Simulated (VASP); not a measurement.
C:

```
C
1.0
     2.47000    0.00000    0.00000
    -1.23500    2.13908    0.00000
     0.00000    0.00000    6.79000
C
4
Direct
  0.00000 0.00000 0.00000
  0.00000 0.00000 0.50000
  0.33333 0.66667 0.00500
  0.66667 0.33333 0.50500
```

Base run:

- Program: VASP 6.6.1
- Functional: RPBE
- Potentials or basis: VASP PAW PBE potentials, release 64 (C)
- Cutoff: 600 eV
- k mesh: 11 × 11 × 4
- Occupations: fermi-dirac, width 0.1 eV
- Spin: no spin polarisation

Its results: pressure 3.4 GPa; largest force 0.557 eV/Å.

Problem. The run is repeated on the same cell with these changes: functional from RPBE to PBE. What comes out?

Solution. Pressure -0.4 GPa; largest force 0.568 eV/Å.

PBE binds more tightly than RPBE, so the same cell stands under less pressure.

Caveats: this functional lacks dispersion, which binds layers or chains, so the pressure and a relaxed spacing across them are unreliable; the cell stands under pressure (at least some runs); the PAW data sets were made with another functional, which shifts forces and pressure a little (at least some runs).

Wall-clock times with 4 atoms in the input: PBE single point, 29 s on one MPI rank of Intel Xeon 8481C; RPBE single point, 42 s on one MPI rank of Intel Xeon (Emerald Rapids). Launch command: `mpirun -np 1 vasp_std > vasp.out`. The times give a sense of scale, and aren't a controlled comparison. The hosts were shared, so the times are rough.
